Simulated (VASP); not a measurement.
**Lu: relaxation of cell and atoms with PBE**

Crystal: Lu.

```
Lu
1.0
     3.21951    0.00000    0.00000
     0.00000    3.21951    0.00000
     0.00000    0.00000    3.21951
Lu
1
Cartesian
  0.0000 0.0000 0.0000
```

This isn't the form of Lu at room conditions, which is hcp.

```json
{
 "Program": "VASP 6.6.1",
 "Task": "relaxation of cell and atoms",
 "Functional": "PBE",
 "Potentials or basis": "VASP PAW PBE potentials, release 64 (Lu)",
 "Cutoff": "600 eV",
 "k mesh": "13 × 13 × 13",
 "Occupations": "fermi-dirac, width 0.03 eV",
 "Spin": "no spin polarisation",
 "Dipole correction": "no",
 "Further INCAR settings": "ALGO = Normal; EDIFF = 1e-07; IBRION = 2; EDIFFG = -0.005; NSW = 100; ISIF = 3"
}
```

```
Relaxed volume                        : 33.08 Å³/atom
Relaxed cell                          : a = 3.210 Å, b = 3.210 Å, c = 3.210 Å, α = 90.00°, β = 90.00°, γ = 90.00°
Space group after relaxing (to 0.1 Å) : Pm-3m (No. 221)
Energy gained by relaxing             : 0.4 meV/atom
Ionic steps                           : 2
Pressure after relaxing               : 0.0 GPa
Band gap on the k mesh                : zero (an odd number of electrons rules out a gap without spin polarisation)
```

Step by step:
```tsv
step	energy change (eV)	largest force (eV/Å)	pressure (GPa)	volume (Å³)
1	0.0000	0.0000	-0.29	33.37
2	-0.0004	0.0000	0.01	33.08
```

Final structure:
```
CELL_PARAMETERS angstrom
3.20998 0.00000 0.00000
0.00000 3.20998 0.00000
0.00000 0.00000 3.20998
ATOMIC_POSITIONS crystal
Lu 0.00000 0.00000 0.00000
```

Levels at points of the mesh, in eV from the Fermi level:
```
           k point  band 10  band 11  band 12  band 13  band 14  band 15
(0.00, 0.00, 0.00)    -5.43    -5.43    -5.40    -0.39    -0.39     5.96
```

Run time: 110 s on 1 thread of Intel Xeon 8481C (shared host), peak memory 0.21 GiB.

Caveat: spin-orbit coupling is left out, which moves the levels of the heavy elements.
